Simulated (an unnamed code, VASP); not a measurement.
# Hg: VASP beside the unnamed code

The input INCAR:

```
SYSTEM = Hg
ALGO = Fast
EDIFF = 1E-7
ENCUT = 520
GGA = PS
ISIF = 2
ISMEAR = 0
LASPH = .TRUE.
LCHARG = .TRUE.
LELF = .TRUE.
LREAL = .FALSE.
LVHAR = .TRUE.
LWAVE = .FALSE.
NBANDS = 12
NELM = 60
PREC = Accurate
SIGMA = 0.15
```

Contents of KPOINTS:

```
k-points
0
G
  18 18 18
  0 0 0
```

POSCAR

```
Hg
1.0
   -2.0696950000      2.1317858500      1.8022580000
    2.0696950000     -2.1317858500      1.8022580000
    2.0696950000      2.1317858500     -1.8022580000
Hg
1
Direct
    0.0000000000      0.0000000000      0.0000000000
```

Input for the unnamed code:

```yaml
crystal:
  lattice:
    - [-2.069695, 2.13178585, 1.802258]
    - [2.069695, -2.13178585, 1.802258]
    - [2.069695, 2.13178585, -1.802258]
  atoms:
    - { symbol: Hg, position: [0.0, 0.0, 0.0] }
basis:
  ecutwfc: 420
kpoints:
  mp_grid: { grid: [18, 18, 18] }
hamiltonian:
  xc: pbesol
scf:
  occupations: { method: gaussian, width: 0.15 }
output:
  forces: true
  stress: true
  eigenvalues: true
```

Change from the starting cell: strain +0.0300 x Voigt [0, 1, 0, 0, 0, 0], atoms carried along.

Alike in both runs: task single point; functional PBEsol; k mesh 18 × 18 × 18; occupations gaussian, width 0.15 eV; no spin polarisation.

```csv
,VASP,unnamed code
version,VASP 6.6.1,unnamed code
potentials or method,"VASP PAW PBE potentials, release 64 (Hg)","scalar-relativistic, plane waves, PAW"
plane-wave cutoff (eV),520,420
valence electrons in the cell,12,20
```

|  | VASP | unnamed code | unnamed code less VASP |
| --- | --- | --- | --- |
| gap on the k mesh at the Fermi level (eV) | none | none | - |
| pressure (GPa) | -3.1 | -3.1 | -0.06 |
| traceless stress, the component that is largest in VASP (GPa) | 0.11 | 0.11 | -0.001 |

VASP's potentials were made for PBE, not for PBEsol. A gap of «none» marks a metal or a gap that the smearing closes. VASP's potentials hold 12 valence electrons a cell and the unnamed code's 20, so a difference there can come from the potentials and not from the codes.

Spin-orbit coupling is off throughout.
